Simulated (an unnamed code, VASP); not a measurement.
# One calculation of Br, two programs

INCAR

```
PREC = Accurate
ENCUT = 520
EDIFF = 1E-6
ISMEAR = 0
SIGMA = 0.15
LREAL = False
LASPH = True
NELM = 80
ALGO = Normal
ISIF = 2
LWAVE = False
LCHARG = False
GGA = PE
IVDW = 12
NBANDS = 18
```

KPOINTS

```
regular mesh
0
Gamma
  12 12 12
```

Contents of POSCAR:

```
Br
1.0
    4.4810828012      0.0000000000      0.0000000000
    0.0000000000      4.4810828012      0.0000000000
    0.0000000000      0.0000000000      4.4810828012
Br
3
Direct
    0.5000000000      0.0000000000      0.0000000000
    0.0000000000      0.5000000000      0.0000000000
    0.0000000000      0.0000000000      0.5000000000
```

Input for the unnamed code:

```yaml
crystal:
  lattice:
    - [4.4810828012, 0.0, 0.0]
    - [0.0, 4.4810828012, 0.0]
    - [0.0, 0.0, 4.4810828012]
  atoms:
    - { symbol: Br, position: [0.5, 0.0, 0.0] }
    - { symbol: Br, position: [0.0, 0.5, 0.0] }
    - { symbol: Br, position: [0.0, 0.0, 0.5] }
basis:
  ecutwfc: 420
kpoints:
  mp_grid: { grid: [12, 12, 12] }
hamiltonian:
  xc: pbe
  dispersion: d3bj
scf:
  occupations: { method: gaussian, width: 0.15 }
output:
  forces: true
  stress: true
  eigenvalues: true
```

Alike in both runs: task single point; functional PBE; dispersion D3(BJ); k mesh 12 × 12 × 12; occupations gaussian, width 0.15 eV; no spin polarisation.

```csv
,VASP,unnamed code
version,VASP 6.6.1,unnamed code
potentials or method,"VASP PAW PBE potentials, release 64 (Br)","scalar-relativistic, plane waves, PAW"
plane-wave cutoff (eV),520,420
valence electrons in the cell,21,21
```

```tsv
	VASP	unnamed code	unnamed code less VASP
gap on the k mesh at the Fermi level (eV)	none	none	-
pressure (GPa)	0.0	0.0	0.00
```

A gap of «none» marks a metal or a gap that the smearing closes.
